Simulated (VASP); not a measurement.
# MgSe (P6_3mc) in VASP: further runs

The runs below take MgSe through single point, with r2SCAN.

Everything below comes from runs of VASP 6.6.1. Logs are shortened: lines on timing, memory, paths and dates and some standing lists are left out, and cuts for length are marked.

### Step 1. The cell of the first run

The structure is hexagonal, space group P6_3mc (No. 186). Conventional cell: a = 4.264 Å, b = 4.264 Å, c = 6.751 Å, α = 90.00°, β = 90.00°, γ = 120.00°. Within 3.4 Å of Mg (site symmetry 3m) lie 4 Se at 2.58 to 2.59 Å. Within 3.4 Å of Se (site symmetry 3m) lie 4 Mg at 2.58 to 2.59 Å.

### Step 2. Single point, r2SCAN (in-plane strain +0.01, then relaxed in part)

File POSCAR:

```
MgSe
1.0
    4.2644614798      0.0000000000      0.0000000000
   -2.1322307399      3.6931319750      0.0000000000
    0.0000000000      0.0000000000      6.7510316892
Mg Se
2 2
Direct
    0.6666666667      0.3333333333      0.4961394867
    0.3333333333      0.6666666667      0.9961394867
    0.6666666667      0.3333333333      0.8788605133
    0.3333333333      0.6666666667      0.3788605133
```

File INCAR.step1:

```
PREC = Accurate
ENCUT = 660
ISMEAR = 0
SIGMA = 0.01
LREAL = F
LASPH = T
NELM = 120
NBANDS = 16
GGA = PE
ALGO = Normal
EDIFF = 1E-5
LWAVE = T
LCHARG = F
GGA_COMPAT = F
```

File INCAR.step2:

```
PREC = Accurate
ENCUT = 660
EDIFF = 1E-6
ISMEAR = 0
SIGMA = 0.01
LREAL = F
LASPH = T
NELM = 120
ALGO = Normal
ISIF = 2
LWAVE = F
LCHARG = F
METAGGA = R2SCAN
LMIXTAU = T
NBANDS = 16
ISTART = 1
GGA_COMPAT = F
```

File KPOINTS:

```
Automatic mesh
0
Gamma
  6 6 4
```

Potentials or basis: VASP PAW PBE potentials, release 64 (Mg, Se).

The run is started by

```
cat potpaw_PBE.64/Mg/POTCAR potpaw_PBE.64/Se/POTCAR > POTCAR
cp INCAR.step1 INCAR
mpirun -np 1 vasp_std > vasp.out
cp INCAR.step2 INCAR
mpirun -np 1 vasp_std > vasp.out
```

OUTCAR:

```text
PREC = Accurate
   ENCUT = 660
   EDIFF = 1E-6
   ISMEAR = 0
   LREAL = F
   LASPH = T
   NELM = 120
   ISIF = 2
   METAGGA = R2SCAN
   ISTART = 1

 ion  position               nearest neighbor table
   1  0.667  0.333  0.496-   3 2.58   4 2.59   4 2.59   4 2.59
   2  0.333  0.667  0.996-   4 2.58   3 2.59   3 2.59   3 2.59
   3  0.667  0.333  0.879-   1 2.58   2 2.59   2 2.59   2 2.59
   4  0.333  0.667  0.379-   2 2.58   1 2.59   1 2.59   1 2.59

  LATTYP: Found a hexagonal cell.
 ALAT       =     4.2644614798
 C/A-ratio  =     1.5830912581

  Lattice vectors:

 A1 = (   4.2644614798,   0.0000000000,   0.0000000000)
 A2 = (  -2.1322307399,   3.6931319750,   0.0000000000)
 A3 = (   0.0000000000,   0.0000000000,   6.7510316892)

Analysis of symmetry for initial positions (statically):
=====================================================================
 Subroutine PRICEL returns:
 Original cell was already a primitive cell.

 Routine SETGRP: Setting up the symmetry group for a
 hexagonal supercell.

 Subroutine GETGRP returns: Found 12 space group operations
 (whereof  6 operations were pure point group operations)
 out of a pool of 24 trial point group operations.

The static configuration has the point symmetry C_3v.
 The point group associated with its full space group is C_6v.

Analysis of symmetry for dynamics (positions and initial velocities):
=====================================================================
 Subroutine PRICEL returns:
 Original cell was already a primitive cell.

 Routine SETGRP: Setting up the symmetry group for a
 hexagonal supercell.

 Subroutine GETGRP returns: Found 12 space group operations
 (whereof  6 operations were pure point group operations)
 out of a pool of 24 trial point group operations.

The dynamic configuration has the point symmetry C_3v.
 The point group associated with its full space group is C_6v.

 Subroutine INISYM returns: Found 12 space group operations
 (whereof  6 operations are pure point group operations),
 and found     1 'primitive' translations

----------------------------------------------------------------------------------------

                                     Primitive cell

  volume of cell :     106.3235

  direct lattice vectors                    reciprocal lattice vectors
     4.264461480  0.000000000  0.000000000     0.234496197  0.135386443  0.000000000
    -2.132230740  3.693131975  0.000000000     0.000000000  0.270772885  0.000000000
     0.000000000  0.000000000  6.751031689     0.000000000  0.000000000  0.148125508

  length of vectors
     4.264461480  4.264461480  6.751031689     0.270772885  0.270772885  0.148125508

  position of ions in fractional coordinates (direct lattice)
     0.666666667  0.333333333  0.496139487
     0.333333333  0.666666667  0.996139487
     0.666666667  0.333333333  0.878860513
     0.333333333  0.666666667  0.378860513

  ion indices of the primitive-cell ions
   primitive index   ion index
                 1           1
                 2           2
                 3           3
                 4           4

----------------------------------------------------------------------------------------

 KPOINTS: Automatic mesh

Automatic generation of k-mesh.
 Grid dimensions read from file:
 generate k-points for:    6    6    4

 Generating k-lattice:

  Cartesian coordinates                     Fractional coordinates (reciprocal lattice)
     0.039082700  0.022564407  0.000000000     0.166666667  0.000000000  0.000000000
     0.000000000  0.045128814  0.000000000     0.000000000  0.166666667  0.000000000
     0.000000000  0.000000000  0.037031377     0.000000000  0.000000000  0.250000000

  Length of vectors
     0.045128814  0.045128814  0.037031377

  Shift w.r.t. Gamma in fractional coordinates (k-lattice)
     0.000000000  0.000000000  0.000000000

 Subroutine IBZKPT returns following result:
 ===========================================

 Found     21 irreducible k-points:

 Following reciprocal coordinates:
            Coordinates               Weight
  0.000000  0.000000  0.000000      1.000000
  0.166667 -0.000000  0.000000      6.000000
  0.333333 -0.000000  0.000000      6.000000
  0.500000 -0.000000  0.000000      3.000000
  0.166667  0.166667  0.000000      6.000000
  0.333333  0.166667  0.000000     12.000000
[... 13 lines left out ...]
  0.333333  0.166667  0.500000     12.000000
  0.333333  0.333333  0.500000      2.000000
   k-points           NKPTS =     21   k-points in BZ     NKDIM =     21   number of bands    NBANDS=     16
   number of dos      NEDOS =    301   number of ions     NIONS =      4
   total plane-waves  NPLWV =  77760
   dimension x,y,z NGX =    36 NGY =   36 NGZ =   60
   dimension x,y,z NGXF=    72 NGYF=   72 NGZF=  120
   ions per type =               2   2
   NGX,Y,Z   is equivalent  to a cutoff of  14.03, 14.03, 14.78 a.u.
   NGXF,Y,Z  is equivalent  to a cutoff of  28.07, 28.07, 29.55 a.u.
 SYSTEM =  unknown system
   PREC   = accura    normal or accurate (medium, high low for compatibility)
   ISTART =      1    job   : 0-new  1-cont  2-samecut
   ICHARG =      0    charge: 1-file 2-atom 10-const
   ISPIN  =      1    spin polarized calculation?
   LNONCOLLINEAR =      F non collinear calculations
   LSORBIT =      F    spin-orbit coupling
   LASPH  =      T    aspherical Exc in radial PAW
   ENCUT  =  660.0 eV  48.51 Ry    6.96 a.u.   8.93  8.93 14.14*2*pi/ulx,y,z
   NELM   =    120;   NELMIN=  2; NELMDL=  0     # of ELM steps
   EDIFF  = 0.1E-05   stopping-criterion for ELM
   LREAL  =      F    real-space projection
   EDIFFG = 0.1E-04   stopping-criterion for IOM
   NSW    =      0    number of steps for IOM
   IBRION =     -1    ionic relax: 0-MD 1-quasi-New 2-CG
   NFREE  =      0    steps in history (QN), initial steepest desc. (CG)
   ISIF   =      2    stress and relaxation
   ISYM   =      2    0-nonsym 1-usesym 2-fastsym
   POTIM  = 0.5000    time-step for ionic-motion
   TEBEG  =    0.0;   TEEND  =   0.0 temperature during run
   PSTRESS=    0.0 pullay stress
   NELECT =      16.0000    total number of electrons
   NUPDOWN=      -1.0000    fix difference up-down
   EMIN   =  10.00;   EMAX   =-10.00  energy-range for DOS
   EFERMI =   0.00;   METHOD = LEGACY
   ISMEAR =     0;   SIGMA  =   0.01  broadening in eV -4-tet -1-fermi 0-gaus
   EFERMI_NEDOS =   21; number of points for ismear=-14 and -15
   IALGO  =     38    algorithm
   IMIX   =      4    mixing-type and parameters
     AMIX     =   0.40;   BMIX     =  1.00
     AMIX_MAG =   1.60;   BMIX_MAG =  1.00
  volume/ion in A,a.u.               =      26.58       179.38
  Fermi-wavevector in a.u.,A,eV,Ry     =   0.870773  1.645523 10.316565  0.758246
  Thomas-Fermi vector in A             =   1.989786
   LORBIT       =      0    0 simple, 1 ext, 2 COOP (PROOUT), +10 PAW based schemes
   METAGGA = R2SCAN    functional components
   LHFCALC =     F    Hartree Fock is set to
   AEXX    =    0.0000 exact exchange contribution
   IVDW    =     0    specifies the selected vdW correction
   LEPSILON=     F    determine dielectric tensor
   LRPA    =     F    only Hartree local field effects (RPA)
 non-spin polarized calculation
 Gauss-broadening in eV      SIGMA  =   0.01
  energy-cutoff  :      660.00
  volume of cell :      106.32
 maximum number of plane-waves:      4115
 NGX is ok and might be reduce to    36
   NGX = 17   NGY = 17   NGZ = 29

 number of electron      16.0000000 magnetization

 Free energy of the ion-electron system (eV)
  ---------------------------------------------------
  ext. energy  EPLUGINS =         0.00000000
  ---------------------------------------------------
  free energy    TOTEN  =       -42.81280445 eV

  energy without entropy =      -42.81280445  energy(sigma->0) =      -42.81280445

 E-fermi :   0.5129     XC(G=0):  -8.4862

 val. band max:        0.4393579292   @ k =   0.0000   0.0000   0.0000
 cond. band min:       3.6542576718   @ k =   0.0000   0.0000   0.0000
 fundamental gap:      3.2148997427
 Fermi energy:         0.5128622807

 k-point     1 :       0.0000    0.0000    0.0000
  band No.  band energies     occupation
      1     -11.6789      2.00000
      2     -11.0625      2.00000
      3      -2.8296      2.00000
      4      -0.2109      2.00000
      5      -0.2109      2.00000
      6       0.2608      2.00000
[... 8 lines left out ...]
     15       8.7544      0.00000
     16       9.6438      0.00000

 k-point     2 :       0.1667   -0.0000    0.0000
  band No.  band energies     occupation
      1     -11.5680      2.00000
      2     -11.0122      2.00000
      3      -2.6292      2.00000
      4      -0.9777      2.00000
      5      -0.5654      2.00000
      6      -0.4244      2.00000
[... 8 lines left out ...]
     15       8.9303      0.00000
     16       9.0929      0.00000

 k-point     3 :       0.3333   -0.0000    0.0000
  band No.  band energies     occupation
      1     -11.3075      2.00000
      2     -10.9308      2.00000
      3      -2.2662      2.00000
      4      -1.9518      2.00000
      5      -1.6194      2.00000
      6      -0.7634      2.00000
[... 8 lines left out ...]
     15       9.1551      0.00000
     16      10.4270      0.00000

 k-point     4 :       0.5000   -0.0000    0.0000
  band No.  band energies     occupation
      1     -11.1313      2.00000
      2     -10.9249      2.00000
      3      -2.6349      2.00000
      4      -2.0910      2.00000
      5      -1.5284      2.00000
      6      -0.9075      2.00000
[... 8 lines left out ...]
     15       9.5124      0.00000
     16      11.1220      0.00000
[... 267 lines left out ...]
 k-point    19 :       0.1667    0.1667    0.5000
  band No.  band energies     occupation
      1     -11.1717      2.00000
      2     -11.1717      2.00000
      3      -2.1193      2.00000
      4      -2.1193      2.00000
      5      -0.6535      2.00000
      6      -0.6535      2.00000
[... 8 lines left out ...]
     15       9.2496      0.00000
     16       9.2496      0.00000

 k-point    20 :       0.3333    0.1667    0.5000
  band No.  band energies     occupation
      1     -11.0276      2.00000
      2     -11.0276      2.00000
      3      -2.5587      2.00000
      4      -2.5587      2.00000
      5      -1.0681      2.00000
      6      -1.0681      2.00000
[... 8 lines left out ...]
     15       9.7498      0.00000
     16       9.7498      0.00000

 k-point    21 :       0.3333    0.3333    0.5000
  band No.  band energies     occupation
      1     -10.9783      2.00000
      2     -10.9783      2.00000
      3      -2.4673      2.00000
      4      -2.4673      2.00000
      5      -1.5977      2.00000
      6      -1.5977      2.00000
[... 8 lines left out ...]
     15       9.7080      0.00000
     16       9.7080      0.00000

------------------------ aborting loop because EDIFF is reached ----------------------------------------

  FORCE on cell =-STRESS in cart. coord.  units (eV):
  Direction    XX          YY          ZZ          XY          YZ          ZX
  --------------------------------------------------------------------------------------
  -------------------------------------------------------------------------------------
  Total       -0.6797038     -0.6797038     -0.1172538      0.0000000     -0.0000000      0.0000000
  in kB      -10.2423851    -10.2423851     -1.7668850      0.0000000     -0.0000000      0.0000000
  external PRESSURE =      -7.4172184 kB  Pullay stress =       0.0000000 kB

 VOLUME and BASIS-vectors are now :
 -----------------------------------------------------------------------------
  energy-cutoff  :      660.00
  volume of cell :      106.32
      direct lattice vectors                 reciprocal lattice vectors
     4.264461480  0.000000000  0.000000000     0.234496197  0.135386443  0.000000000
    -2.132230740  3.693131975  0.000000000     0.000000000  0.270772885  0.000000000
     0.000000000  0.000000000  6.751031689     0.000000000  0.000000000  0.148125508

 POSITION                                       TOTAL-FORCE (eV/Angst)
 -----------------------------------------------------------------------------------
      2.13223      1.23104      3.34945         0.000000      0.000000     -0.000021
     -0.00000      2.46209      6.72497        -0.000000      0.000000     -0.000021
      2.13223      1.23104      5.93322        -0.000000      0.000000      0.000021
     -0.00000      2.46209      2.55770         0.000000     -0.000000      0.000021
 -----------------------------------------------------------------------------------
    total drift:                               -0.000000      0.000000     -0.008226

  FREE ENERGIE OF THE ION-ELECTRON SYSTEM (eV)
  ---------------------------------------------------
  free  energy   TOTEN  =       -42.8128044547 eV

  energy  without entropy=      -42.8128044547  energy(sigma->0) =      -42.81280445
```

Wall time 5.5 min (1 thread of Intel Xeon 8259CL, shared host); peak memory 0.31 GiB.

Results:

```
Free energy            : -42.8128 eV
Pressure               : -0.7 GPa
Band gap on the k mesh : 3.21 eV
```

Caveat: the cell differs from its parent crystal (in-plane strain +0.01, then relaxed in part); the PAW data sets were made with another functional, which shifts forces and pressure a little.

### Step 3. Single point, r2SCAN (in-plane strain +0.01)

File POSCAR:

```
MgSe
1.0
    4.2644614798      0.0000000000      0.0000000000
   -2.1322307399      3.6931319750      0.0000000000
    0.0000000000      0.0000000000      6.7727256750
Mg Se
2 2
Direct
    0.6666666667      0.3333333333      0.4981288865
    0.3333333333      0.6666666667      0.9981288865
    0.6666666667      0.3333333333      0.8768711135
    0.3333333333      0.6666666667      0.3768711135
```

File INCAR.step1:

```
PREC     = Accurate       # precision mode
ENCUT    = 660            # plane-wave cutoff, eV
ISMEAR   = 0              # smearing method
SIGMA    = 0.01           # smearing width, eV
LREAL    = F              # projectors in reciprocal space
LASPH    = T              # aspherical terms in the spheres
NELM     = 120            # most SCF steps
NBANDS   = 16             # bands
GGA      = PE             # functional
ALGO     = Normal         # electronic algorithm
EDIFF    = 1E-5           # SCF threshold, eV
LWAVE    = T              # write WAVECAR
LCHARG   = F              # write CHGCAR
GGA_COMPAT= F
```

File INCAR.step2:

```
PREC     = Accurate       # precision mode
ENCUT    = 660            # plane-wave cutoff, eV
EDIFF    = 1E-6           # SCF threshold, eV
ISMEAR   = 0              # smearing method
SIGMA    = 0.01           # smearing width, eV
LREAL    = F              # projectors in reciprocal space
LASPH    = T              # aspherical terms in the spheres
NELM     = 120            # most SCF steps
ALGO     = Normal         # electronic algorithm
ISIF     = 2              # what is computed and relaxed
LWAVE    = F              # write WAVECAR
LCHARG   = F              # write CHGCAR
METAGGA  = R2SCAN         # meta-GGA
LMIXTAU  = T            
NBANDS   = 16             # bands
ISTART   = 1            
GGA_COMPAT= F
```

File KPOINTS:

```
regular mesh
0
Gamma
  6 6 4
```

Potentials or basis: VASP PAW PBE potentials, release 64 (Mg, Se).

The run is started by

```
cat potpaw_PBE.64/Mg/POTCAR potpaw_PBE.64/Se/POTCAR > POTCAR
cp INCAR.step1 INCAR
mpirun -np 1 vasp_std > vasp.out
cp INCAR.step2 INCAR
mpirun -np 1 vasp_std > vasp.out
```

Wall time 5.1 min (1 thread of Intel Xeon 8259CL, shared host); peak memory 0.32 GiB.

The run converged. Its results:

```yaml
Free_energy: -42.8099 eV
Pressure: -0.9 GPa
Largest_force: 0.104 eV/Å
Band_gap_on_the_k_mesh: 3.25 eV
```

Forces on the atoms (eV/Å):
```
Mg   0.000  0.000 -0.104
Mg   0.000  0.000 -0.104
Se   0.000  0.000  0.104
Se   0.000  0.000  0.104
```

Stress tensor (GPa, compression positive):
```
-1.32  0.00  0.00
 0.00 -1.32  0.00
 0.00  0.00  0.06
```

Levels at points of the mesh, in eV from the valence-band top:
```csv
k point,band 5,band 6,band 7,band 8,band 9,band 10,band 11,band 12
"(0.00, 0.00, 0.00)",-0.58,-0.11,-0.11,0.00,3.25,4.44,7.29,7.29
"(0.50, 0.00, 0.00)",-1.94,-1.27,-0.97,-0.46,4.63,5.21,5.69,7.35
"(0.00, 0.00, 0.50)",-0.35,-0.35,-0.35,-0.35,4.71,4.71,7.47,7.47
"(0.50, 0.00, 0.50)",-0.91,-0.91,-0.84,-0.84,4.56,4.56,6.18,6.18
```

Caveat: the cell differs from its parent crystal (in-plane strain +0.01); the PAW data sets were made with another functional, which shifts forces and pressure a little.

### Step 4. Single point, r2SCAN (in-plane strain +0.02, then relaxed in part)

File POSCAR:

```
MgSe
1.0
    4.3066838707      0.0000000000      0.0000000000
   -2.1533419354      3.7296976381      0.0000000000
    0.0000000000      0.0000000000      6.6860290043
Mg Se
2 2
Direct
    0.6666666667      0.3333333333      0.4940303081
    0.3333333333      0.6666666667      0.9940303081
    0.6666666667      0.3333333333      0.8809696919
    0.3333333333      0.6666666667      0.3809696919
```

File INCAR.step1:

```
SYSTEM = MgSe
PREC = Accurate ; ENCUT = 660
ISMEAR = 0 ; SIGMA = 0.01
LREAL = .False. ; LASPH = .True.
NELM = 120 ; NBANDS = 16
GGA = PE ; ALGO = Normal
EDIFF = 1E-5 ; LWAVE = .True.
LCHARG = .False. ; GGA_COMPAT = .False.
```

File INCAR.step2:

```
SYSTEM = MgSe
PREC = Accurate ; ENCUT = 660
EDIFF = 1E-6 ; ISMEAR = 0
SIGMA = 0.01 ; LREAL = .False.
LASPH = .True. ; NELM = 120
ALGO = Normal ; ISIF = 2
LWAVE = .False. ; LCHARG = .False.
METAGGA = R2SCAN ; LMIXTAU = .True.
NBANDS = 16 ; ISTART = 1
GGA_COMPAT = .False.
```

File KPOINTS:

```
Automatic mesh
0
Gamma
  6 6 4
  0 0 0
```

The run is started by

```
cat potpaw_PBE.64/Mg/POTCAR potpaw_PBE.64/Se/POTCAR > POTCAR
cp INCAR.step1 INCAR
mpirun -np 1 vasp_std > vasp.out
cp INCAR.step2 INCAR
mpirun -np 1 vasp_std > vasp.out
```

Run time: 4.5 min. Hardware: 1 thread of Intel Xeon 8259CL, shared host; peak memory 0.31 GiB.

It converged, with:

| Quantity | Value |
| --- | --- |
| Free energy | -42.7953 eV |
| Pressure | -1.3 GPa |
| Band gap on the k mesh | 3.09 eV |

Forces on the atoms (eV/Å):
```
Mg   0.000  0.000  0.003
Mg   0.000  0.000  0.003
Se   0.000  0.000 -0.003
Se   0.000  0.000 -0.003
```

Stress tensor (GPa, compression positive):
```
-1.81  0.00  0.00
 0.00 -1.81  0.00
 0.00  0.00 -0.20
```

Levels at points of the mesh, in eV from the valence-band top:
| k point | band 5 | band 6 | band 7 | band 8 | band 9 | band 10 | band 11 | band 12 |
| --- | --- | --- | --- | --- | --- | --- | --- | --- |
| (0.00, 0.00, 0.00) | -0.78 | -0.28 | -0.28 | 0.00 | 3.09 | 4.16 | 7.05 | 7.05 |
| (0.50, 0.00, 0.00) | -2.01 | -1.46 | -1.03 | -0.59 | 4.42 | 5.10 | 5.65 | 7.23 |
| (0.00, 0.00, 0.50) | -0.54 | -0.54 | -0.54 | -0.54 | 4.52 | 4.52 | 7.23 | 7.23 |
| (0.50, 0.00, 0.50) | -1.07 | -1.07 | -0.87 | -0.87 | 4.47 | 4.47 | 6.07 | 6.07 |

Caveat: the cell differs from its parent crystal (in-plane strain +0.02, then relaxed in part); the PAW data sets were made with another functional, which shifts forces and pressure a little.

### Step 5. Overview

```csv
cell,gap on the mesh (eV),pressure (GPa)
"a = 4.264, b = 4.264, c = 6.751 Å, angles 90.0, 90.0, 120.0°, 4 atoms, in-plane strain +0.01, then relaxed in part",3.21,-0.7
"a = 4.264, b = 4.264, c = 6.773 Å, angles 90.0, 90.0, 120.0°, 4 atoms, in-plane strain +0.01",3.25,-0.9
"a = 4.307, b = 4.307, c = 6.686 Å, angles 90.0, 90.0, 120.0°, 4 atoms, in-plane strain +0.02, then relaxed in part",3.09,-1.3
```

Alike in all rows: task single point; level r2SCAN; potentials or basis VASP PAW PBE potentials, release 64 (Mg, Se); no spin polarisation; k mesh 6 × 6 × 4; cutoff (eV) 660; smearing gaussian 0.01 eV.

Caveats: the PAW data sets were made with another functional, which shifts forces and pressure a little.

Total energies depend on the potentials used, so only differences within one code and one set of settings carry meaning.
